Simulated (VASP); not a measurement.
# AsP in VASP: further runs

The runs below take AsP through single point, with PBE+D3(BJ).

Everything below comes from runs of VASP 6.6.1. Logs are shortened: lines on timing, memory, paths and dates and some standing lists are left out, and cuts for length are marked.

## Step 1: The cell of the first run

The cell holds a slab with vacuum, 2 atoms: a = 3.522 Å, b = 3.522 Å, c = 28.000 Å, α = 90.00°, β = 90.00°, γ = 120.00°.

## Step 2: Single point, PBE+D3(BJ)

Input file INCAR:

```
  PREC = Accurate
  ENCUT = 400
  EDIFF = 1E-6
  ISMEAR = 0
  SIGMA = 0.02
  LREAL = False
  LASPH = True
  NELM = 120
  ALGO = Normal
  ISIF = 2
  LWAVE = False
  LCHARG = True
  LDIPOL = True
  IDIPOL = 3
  DIPOL = 0.5 0.5 0.500
  GGA = PE
  IVDW = 12
  LELF = True
  LVHAR = True
  LVACPOTAV = True
  NBANDS = 12
  GGA_COMPAT = False
  NELMDL = -8
```

Input file KPOINTS:

```
Automatic mesh
0
Gamma
  9 9 1
```

Input file POSCAR:

```
AsP
1.0
    3.5220000000      0.0000000000      0.0000000000
   -1.7610000000      3.0501414721      0.0000000000
    0.0000000000      0.0000000000     28.0000000000
P As
1 1
Direct
    0.3333333333      0.6666666667      0.5253214286
    0.6666666667      0.3333333333      0.4746785714
```

Potentials or basis: VASP PAW PBE potentials, release 64 (P, As).

On the command line:

```console
$ cat potpaw_PBE.64/P/POTCAR potpaw_PBE.64/As/POTCAR > POTCAR
$ mpirun -np 1 vasp_std > vasp.out
```

OUTCAR:

```text
PREC = Accurate
   ENCUT = 400
   EDIFF = 1E-6
   ISMEAR = 0
   LREAL = False
   LASPH = True
   NELM = 120
   ISIF = 2
   GGA = PE
   IVDW = 12
   NELMDL = -8
 IVDW          = 12

 ion  position               nearest neighbor table
   1  0.333  0.667  0.525-   2 2.48   2 2.48   2 2.48
   2  0.667  0.333  0.475-   1 2.48   1 2.48   1 2.48

  LATTYP: Found a hexagonal cell.
 ALAT       =     3.5220000000
 C/A-ratio  =     7.9500283930

  Lattice vectors:

 A1 = (   3.5220000000,   0.0000000000,   0.0000000000)
 A2 = (  -1.7610000000,   3.0501414721,   0.0000000000)
 A3 = (   0.0000000000,   0.0000000000,  28.0000000000)

Analysis of symmetry for initial positions (statically):
=====================================================================
 Subroutine PRICEL returns:
 Original cell was already a primitive cell.

 Routine SETGRP: Setting up the symmetry group for a
 hexagonal supercell.

 Subroutine GETGRP returns: Found  6 space group operations
 (whereof  6 operations were pure point group operations)
 out of a pool of 24 trial point group operations.

The static configuration has the point symmetry C_3v.

Analysis of symmetry for dynamics (positions and initial velocities):
=====================================================================
 Subroutine PRICEL returns:
 Original cell was already a primitive cell.

 Routine SETGRP: Setting up the symmetry group for a
 hexagonal supercell.

 Subroutine GETGRP returns: Found  6 space group operations
 (whereof  6 operations were pure point group operations)
 out of a pool of 24 trial point group operations.

The dynamic configuration has the point symmetry C_3v.

 Subroutine INISYM returns: Found  6 space group operations
 (whereof  6 operations are pure point group operations),
 and found     1 'primitive' translations

----------------------------------------------------------------------------------------

                                     Primitive cell

  volume of cell :     300.7928

  direct lattice vectors                    reciprocal lattice vectors
     3.522000000  0.000000000  0.000000000     0.283929585  0.163926823  0.000000000
    -1.761000000  3.050141472  0.000000000     0.000000000  0.327853645  0.000000000
     0.000000000  0.000000000 28.000000000     0.000000000  0.000000000  0.035714286

  length of vectors
     3.522000000  3.522000000 28.000000000     0.327853645  0.327853645  0.035714286

  position of ions in fractional coordinates (direct lattice)
     0.333333333  0.666666667  0.525321429
     0.666666667  0.333333333  0.474678571

  ion indices of the primitive-cell ions
   primitive index   ion index
                 1           1
                 2           2

----------------------------------------------------------------------------------------

 KPOINTS: Automatic mesh

Automatic generation of k-mesh.
 Grid dimensions read from file:
 generate k-points for:    9    9    1

 Generating k-lattice:

  Cartesian coordinates                     Fractional coordinates (reciprocal lattice)
     0.031547732  0.018214091  0.000000000     0.111111111  0.000000000  0.000000000
     0.000000000  0.036428183  0.000000000     0.000000000  0.111111111  0.000000000
     0.000000000  0.000000000  0.035714286     0.000000000  0.000000000  1.000000000

  Length of vectors
     0.036428183  0.036428183  0.035714286

  Shift w.r.t. Gamma in fractional coordinates (k-lattice)
     0.000000000  0.000000000  0.000000000

 Subroutine IBZKPT returns following result:
 ===========================================

 Found     12 irreducible k-points:

 Following reciprocal coordinates:
            Coordinates               Weight
  0.000000  0.000000  0.000000      1.000000
  0.111111 -0.000000  0.000000      6.000000
  0.222222 -0.000000  0.000000      6.000000
  0.333333  0.000000  0.000000      6.000000
  0.444444 -0.000000  0.000000      6.000000
  0.111111  0.111111  0.000000      6.000000
  0.222222  0.111111  0.000000     12.000000
  0.333333  0.111111  0.000000     12.000000
  0.444444  0.111111  0.000000      6.000000
  0.222222  0.222222  0.000000      6.000000
  0.333333  0.222222  0.000000     12.000000
  0.333333  0.333333  0.000000      2.000000
   k-points           NKPTS =     12   k-points in BZ     NKDIM =     12   number of bands    NBANDS=     12
   number of dos      NEDOS =    301   number of ions     NIONS =      2
   total plane-waves  NPLWV = 110592
   dimension x,y,z NGX =    24 NGY =   24 NGZ =  192
   dimension x,y,z NGXF=    48 NGYF=   48 NGZF=  384
   ions per type =               1   1
   NGX,Y,Z   is equivalent  to a cutoff of  11.33, 11.33, 11.40 a.u.
   NGXF,Y,Z  is equivalent  to a cutoff of  22.66, 22.66, 22.80 a.u.
 SYSTEM =  unknown system
   PREC   = accura    normal or accurate (medium, high low for compatibility)
   ISTART =      0    job   : 0-new  1-cont  2-samecut
   ICHARG =      2    charge: 1-file 2-atom 10-const
   ISPIN  =      1    spin polarized calculation?
   LNONCOLLINEAR =      F non collinear calculations
   LSORBIT =      F    spin-orbit coupling
   LASPH  =      T    aspherical Exc in radial PAW
   ENCUT  =  400.0 eV  29.40 Ry    5.42 a.u.   5.74  5.74 45.66*2*pi/ulx,y,z
   NELM   =    120;   NELMIN=  2; NELMDL= -8     # of ELM steps
   EDIFF  = 0.1E-05   stopping-criterion for ELM
   LREAL  =      F    real-space projection
   EDIFFG = 0.1E-04   stopping-criterion for IOM
   NSW    =      0    number of steps for IOM
   IBRION =     -1    ionic relax: 0-MD 1-quasi-New 2-CG
   NFREE  =      0    steps in history (QN), initial steepest desc. (CG)
   ISIF   =      2    stress and relaxation
   ISYM   =      2    0-nonsym 1-usesym 2-fastsym
   POTIM  = 0.5000    time-step for ionic-motion
   TEBEG  =    0.0;   TEEND  =   0.0 temperature during run
   PSTRESS=    0.0 pullay stress
   NELECT =      10.0000    total number of electrons
   NUPDOWN=      -1.0000    fix difference up-down
   EMIN   =  10.00;   EMAX   =-10.00  energy-range for DOS
   EFERMI =   0.00;   METHOD = LEGACY
   ISMEAR =     0;   SIGMA  =   0.02  broadening in eV -4-tet -1-fermi 0-gaus
   EFERMI_NEDOS =   21; number of points for ismear=-14 and -15
   IALGO  =     38    algorithm
   IMIX   =      4    mixing-type and parameters
     AMIX     =   0.40;   BMIX     =  1.00
     AMIX_MAG =   1.60;   BMIX_MAG =  1.00
  volume/ion in A,a.u.               =     150.40      1014.92
  Fermi-wavevector in a.u.,A,eV,Ry     =   0.526404  0.994759  3.770188  0.277101
  Thomas-Fermi vector in A             =   1.547082
   LORBIT       =      0    0 simple, 1 ext, 2 COOP (PROOUT), +10 PAW based schemes
   GGA     = PE    functional components
   LHFCALC =     F    Hartree Fock is set to
   AEXX    =    0.0000 exact exchange contribution
   IVDW    =    12    specifies the selected vdW correction
   LEPSILON=     F    determine dielectric tensor
   LRPA    =     F    only Hartree local field effects (RPA)
 non-spin polarized calculation
 Gauss-broadening in eV      SIGMA  =   0.02
  energy-cutoff  :      400.00
  volume of cell :      300.79
 maximum number of plane-waves:      5486
 NGX is ok and might be reduce to    24
   NGX = 11   NGY = 11   NGZ = 91

 number of electron      10.0000001 magnetization

 dipolmoment           0.000000      0.000000      0.030183 electrons x Angstroem

 Free energy of the ion-electron system (eV)
  ---------------------------------------------------
  ext. energy  EPLUGINS =         0.00000000
  ---------------------------------------------------
  free energy    TOTEN  =        -9.83768828 eV

  energy without entropy =       -9.83768828  energy(sigma->0) =       -9.83768828

 E-fermi :  -3.8465     XC(G=0):  -1.8817

 val. band max:       -3.9637990264   @ k =   0.0000   0.0000   0.0000
 cond. band min:      -2.4427286756   @ k =   0.3333   0.0000   0.0000
 fundamental gap:      1.5210703508
 Fermi energy:        -3.8464779634

 k-point     1 :       0.0000    0.0000    0.0000
  band No.  band energies     occupation
      1     -17.2132      2.00000
      2     -11.0486      2.00000
      3      -4.8056      2.00000
      4      -3.9638      2.00000
      5      -3.9638      2.00000
      6      -1.6409      0.00000
      7      -0.5803      0.00000
      8      -0.5803      0.00000
      9       0.7439      0.00000
     10       1.2345      0.00000
     11       1.4268      0.00000
     12       1.8274      0.00000

 k-point     2 :       0.1111   -0.0000    0.0000
  band No.  band energies     occupation
      1     -17.0454      2.00000
      2     -10.9996      2.00000
      3      -5.2444      2.00000
      4      -4.7231      2.00000
      5      -4.3023      2.00000
      6      -1.3081      0.00000
      7      -0.3274      0.00000
      8      -0.2638      0.00000
      9       0.9952      0.00000
     10       1.4405      0.00000
     11       1.6220      0.00000
     12       2.0309      0.00000

 k-point     3 :       0.2222   -0.0000    0.0000
  band No.  band energies     occupation
      1     -16.5516      2.00000
      2     -11.0024      2.00000
      3      -6.9131      2.00000
      4      -4.9401      2.00000
      5      -4.5975      2.00000
      6      -2.1137      0.00000
      7       0.1689      0.00000
      8       0.3533      0.00000
      9       1.4846      0.00000
     10       1.9986      0.00000
     11       2.2093      0.00000
     12       2.6069      0.00000

 k-point     4 :       0.3333    0.0000    0.0000
  band No.  band energies     occupation
      1     -15.7750      2.00000
      2     -11.5377      2.00000
      3      -7.6875      2.00000
      4      -5.4789      2.00000
      5      -4.8820      2.00000
      6      -2.4427      0.00000
      7      -0.2951      0.00000
      8       0.2864      0.00000
      9       2.2468      0.00000
     10       2.6515      0.00000
     11       3.0771      0.00000
     12       3.5268      0.00000

 k-point     5 :       0.4444   -0.0000    0.0000
  band No.  band energies     occupation
      1     -14.9118      2.00000
      2     -12.5144      2.00000
      3      -7.5255      2.00000
      4      -5.7713      2.00000
      5      -5.5518      2.00000
      6      -2.1264      0.00000
      7      -1.0255      0.00000
      8       0.2521      0.00000
      9       2.1526      0.00000
     10       3.6922      0.00000
     11       4.3748      0.00000
     12       4.6040      0.00000

 k-point     6 :       0.1111    0.1111    0.0000
  band No.  band energies     occupation
      1     -16.7142      2.00000
      2     -10.9700      2.00000
      3      -6.3983      2.00000
      4      -5.1007      2.00000
      5      -4.6000      2.00000
      6      -1.2470      0.00000
      7      -0.5858      0.00000
      8       0.5366      0.00000
      9       1.4198      0.00000
     10       1.8152      0.00000
     11       1.9919      0.00000
     12       2.4266      0.00000

 k-point     7 :       0.2222    0.1111    0.0000
  band No.  band energies     occupation
      1     -16.0738      2.00000
      2     -11.2256      2.00000
      3      -7.3821      2.00000
      4      -5.9926      2.00000
      5      -4.6071      2.00000
      6      -1.7253      0.00000
      7      -0.2918      0.00000
      8       0.4427      0.00000
      9       1.9860      0.00000
     10       2.5054      0.00000
     11       2.7340      0.00000
     12       3.1907      0.00000

 k-point     8 :       0.3333    0.1111    0.0000
  band No.  band energies     occupation
      1     -15.2077      2.00000
      2     -12.0768      2.00000
      3      -7.5936      2.00000
      4      -6.4115      2.00000
      5      -5.1217      2.00000
      6      -1.7433      0.00000
      7      -0.5657      0.00000
      8       0.0208      0.00000
      9       2.5791      0.00000
     10       3.1922      0.00000
     11       3.8297      0.00000
     12       4.1211      0.00000

 k-point     9 :       0.4444    0.1111    0.0000
  band No.  band energies     occupation
      1     -14.5956      2.00000
      2     -12.7664      2.00000
      3      -7.5261      2.00000
      4      -6.3101      2.00000
      5      -5.6785      2.00000
      6      -1.3832      0.00000
      7      -1.0773      0.00000
      8      -0.0098      0.00000
      9       2.3088      0.00000
     10       4.5625      0.00000
     11       4.7019      0.00000
     12       5.1509      0.00000

 k-point    10 :       0.2222    0.2222    0.0000
  band No.  band energies     occupation
      1     -15.3214      2.00000
      2     -11.8463      2.00000
      3      -7.2737      2.00000
      4      -7.2383      2.00000
      5      -4.8913      2.00000
      6      -1.2801      0.00000
      7      -1.0040      0.00000
      8       0.7733      0.00000
      9       2.8703      0.00000
     10       3.1935      0.00000
     11       3.6534      0.00000
     12       3.9441      0.00000

 k-point    11 :       0.3333    0.2222    0.0000
  band No.  band energies     occupation
      1     -14.4547      2.00000
      2     -12.7182      2.00000
      3      -7.9519      2.00000
      4      -6.6699      2.00000
      5      -5.5194      2.00000
      6      -1.8492      0.00000
      7      -0.3377      0.00000
      8       0.4363      0.00000
      9       3.3178      0.00000
     10       4.2346      0.00000
     11       4.5473      0.00000
     12       5.0168      0.00000

 k-point    12 :       0.3333    0.3333    0.0000
  band No.  band energies     occupation
      1     -13.8541      2.00000
      2     -13.2458      2.00000
      3      -8.3586      2.00000
      4      -6.0822      2.00000
      5      -6.0511      2.00000
      6      -2.2555      0.00000
      7       0.2552      0.00000
      8       0.3788      0.00000
      9       3.9890      0.00000
     10       4.8209      0.00000
     11       5.1969      0.00000
     12       5.5016      0.00000

------------------------ aborting loop because EDIFF is reached ----------------------------------------

 Edisp (eV)   -0.39585

 E8    (eV) :    -0.1712

  FORCE on cell =-STRESS in cart. coord.  units (eV):
  Direction    XX          YY          ZZ          XY          YZ          ZX
  --------------------------------------------------------------------------------------
  -------------------------------------------------------------------------------------
  Total      -1.76083    -1.76083    -2.09895     0.00000     0.00000    -0.00000
  in kB      -9.37909    -9.37909   -11.18007     0.00000     0.00000    -0.00000
  external pressure =       -9.98 kB  Pullay stress =        0.00 kB

 VOLUME and BASIS-vectors are now :
 -----------------------------------------------------------------------------
  energy-cutoff  :      400.00
  volume of cell :      300.79
      direct lattice vectors                 reciprocal lattice vectors
     3.522000000  0.000000000  0.000000000     0.283929585  0.163926823  0.000000000
    -1.761000000  3.050141472  0.000000000     0.000000000  0.327853645  0.000000000
     0.000000000  0.000000000 28.000000000     0.000000000  0.000000000  0.035714286

 POSITION                                       TOTAL-FORCE (eV/Angst)
 -----------------------------------------------------------------------------------
     -0.00000      2.03343     14.70900        -0.000000      0.000000     -1.477080
      1.76100      1.01671     13.29100         0.000000     -0.000000      1.477080
 -----------------------------------------------------------------------------------
    total drift:                                0.000000     -0.000000     -0.000130

  FREE ENERGIE OF THE ION-ELECTRON SYSTEM (eV)
  ---------------------------------------------------
  free  energy   TOTEN  =       -10.2335381224 eV

  energy  without entropy=      -10.2335381224  energy(sigma->0) =      -10.23353812

 vacuum level on the upper side and lower side of the slab         1.662         1.154
```

It took 47 s on 1 thread of Intel Xeon Platinum 8488C (Sapphire Rapids), shared host; peak memory 0.32 GiB.

What came out:

```
Free energy                : -10.2335 eV
Largest force              : 1.477 eV/Å
Band gap on the k mesh     : 1.52 eV (least direct gap 2.32 eV)
Dispersion energy per atom : -0.198 eV
```

Forces in eV/Å, atoms in the order of the input:
```
P    0.000  0.000 -1.477
As   0.000  0.000  1.477
```

## Step 3: Single point, PBE+D3(BJ)

Input file INCAR:

```
ALGO = Normal
DIPOL = 0.5 0.5 0.500
EDIFF = 1E-6
ENCUT = 400
GGA = PE
GGA_COMPAT = False
IDIPOL = 3
ISIF = 2
ISMEAR = 0
IVDW = 12
LASPH = True
LCHARG = True
LDIPOL = True
LELF = True
LREAL = False
LVACPOTAV = True
LVHAR = True
LWAVE = False
NBANDS = 12
NELM = 120
NELMDL = -8
PREC = Accurate
SIGMA = 0.02
```

Input file KPOINTS:

```
k-points
0
Gamma
  9 9 1
```

Input file POSCAR:

```
AsP
1.0
    3.5220000000      0.0000000000      0.0000000000
   -1.7610000000      3.0501414721      0.0000000000
    0.0000000000      0.0000000000     28.0000000000
P As
1 1
Direct
    0.3333333333      0.6666666667      0.5354642857
    0.6666666667      0.3333333333      0.4645357143
```

Potentials or basis: VASP PAW PBE potentials, release 64 (P, As).

On the command line:

```console
$ cat potpaw_PBE.64/P/POTCAR potpaw_PBE.64/As/POTCAR > POTCAR
$ mpirun -np 1 vasp_std > vasp.out
```

Wall time 46 s (1 thread of Intel Xeon Platinum 8488C (Sapphire Rapids), shared host); peak memory 0.33 GiB.

Results (log left out):

```yaml
Free_energy: -8.2854 eV
Largest_force: 3.983 eV/Å
Band_gap_on_the_k_mesh: zero (bands 5 and 6 overlap by 1.21 eV)
Dispersion_energy_per_atom: -0.195 eV
```

Forces on the atoms (eV/Å):
```
P    0.000  0.000 -3.983
As   0.000  0.000  3.983
```

Levels at points of the mesh, in eV from the Fermi level:
```csv
k point,band 1,band 2,band 3,band 4,band 5,band 6,band 7,band 8,band 9,band 10
"(0.00, 0.00, 0.00)",-12.44,-9.16,-2.68,0.83,0.83,1.39,2.53,2.53,3.78,4.25
```

## Step 4: Single point, PBE+D3(BJ)

This run uses another cell than the first one.

Input file INCAR:

```
SYSTEM = AsP
ALGO = Normal
DIPOL = 0.5 0.5 0.500
EDIFF = 1E-6
ENCUT = 400
GGA = PE
GGA_COMPAT = .False.
IDIPOL = 3
ISIF = 2
ISMEAR = 0
IVDW = 12
LASPH = .True.
LCHARG = .True.
LDIPOL = .True.
LELF = .True.
LREAL = .False.
LVACPOTAV = .True.
LVHAR = .True.
LWAVE = .False.
NBANDS = 12
NELM = 120
NELMDL = -8
PREC = Accurate
SIGMA = 0.02
```

Input file KPOINTS:

```
k-points
0
Gamma
  9 9 1
  0 0 0
```

Input file POSCAR:

```
AsP
1.0
    3.6100000000      0.0000000000      0.0000000000
   -1.8050000000      3.1263517076      0.0000000000
    0.0000000000      0.0000000000     28.0000000000
P As
1 1
Direct
    0.3333333333      0.6666666667      0.5101250000
    0.6666666667      0.3333333333      0.4898750000
```

On the command line:

```console
$ cat potpaw_PBE.64/P/POTCAR potpaw_PBE.64/As/POTCAR > POTCAR
$ mpirun -np 1 vasp_std > vasp.out
```

Wall time 51 s (1 thread of Intel Xeon Platinum 8488C (Sapphire Rapids), shared host); peak memory 0.32 GiB.

The run converged. Its results:

```yaml
Free_energy: -8.3041 eV
Largest_force: 3.066 eV/Å
Band_gap_on_the_k_mesh: zero (bands 5 and 6 overlap by 1.20 eV)
Dispersion_energy_per_atom: -0.196 eV
```

Forces in eV/Å, atoms in the order of the input:
```
P    0.000  0.000  3.066
As   0.000  0.000 -3.066
```

Levels at points of the mesh, in eV from the Fermi level:
```tsv
k point	band 1	band 2	band 3	band 4	band 5	band 6	band 7	band 8	band 9	band 10
(0.00, 0.00, 0.00)	-16.19	-6.08	-4.14	-4.14	-1.52	1.01	1.32	1.32	3.85	4.13
```

## Step 5: The runs side by side

```csv
cell,gap on the mesh (eV),largest force (eV/Å)
"a = 3.522, b = 3.522, c = 28.000 Å, angles 90.0, 90.0, 120.0°, 2 atoms, atomic positions A",1.52,1.48
"a = 3.522, b = 3.522, c = 28.000 Å, angles 90.0, 90.0, 120.0°, 2 atoms, atomic positions B",none,3.98
"a = 3.610, b = 3.610, c = 28.000 Å, angles 90.0, 90.0, 120.0°, 2 atoms, atomic positions C",none,3.07
```

Alike in all rows: task single point; level PBE+D3(BJ); potentials or basis VASP PAW PBE potentials, release 64 (P, As); no spin polarisation; k mesh 9 × 9 × 1; cutoff (eV) 400; smearing gaussian 0.02 eV.

Absolute energies hang on the potentials; compare differences alone.

The gap in the log of VASP goes by the Fermi energy; the results here count the filled bands.